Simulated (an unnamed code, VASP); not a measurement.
# Two plane-wave programs on BiN3

```
Bi N
1.0
     0.00000    2.78582    2.78582
     2.78582    0.00000    2.78582
     2.78582    2.78582    0.00000
Bi N
1 3
Direct
  0.00000 0.00000 0.00000
  0.50000 0.50000 0.50000
  0.25000 0.25000 0.25000
  0.75000 0.75000 0.75000
```

Alike in both runs: task relaxation of cell and atoms; functional r2SCAN; k mesh 6 × 6 × 6; no spin polarisation.

|  | VASP | unnamed code |
| --- | --- | --- |
| version | VASP 6.6.1 | unnamed code |
| potentials or method | VASP PAW PBE potentials, release 64 (Bi_d, N), cutoff 660 eV | PAW plane waves |
| occupations | fermi-dirac, width 0.1 eV | fermi-dirac |
| valence electrons in the cell | 30 | 30 |

|  | VASP | unnamed code | unnamed code less VASP |
| --- | --- | --- | --- |
| gap on the k mesh at the Fermi level, each at its own relaxed structure (eV) | none | none | - |
| relaxed volume (Å³/atom) | 11.21 | 11.16 | -0.047 |
| relaxed cell length with the largest relative difference (Å) | 3.987 | 3.982 | -0.0056 |

VASP's potentials were made for PBE, not for r2SCAN. A gap of «none» marks a metal or a gap that the smearing closes.

Neither program's run includes spin-orbit coupling.

Cost of the runs:

- unnamed code: 15 s of wall time on 1 thread of an Intel Xeon Platinum 8259CL (Skylake/Cascade Lake), started by `dft run input.yaml --threads 1 --pin off --max-ram 2560MiB --backend cpu --events-out ev --progress --plain --runs-dir out`.

Each run was timed once on a shared host, so it is rough. The unnamed code's time covers its whole relaxation, of 5 steps. The unnamed code was a development build. These times show the scale of the cost.
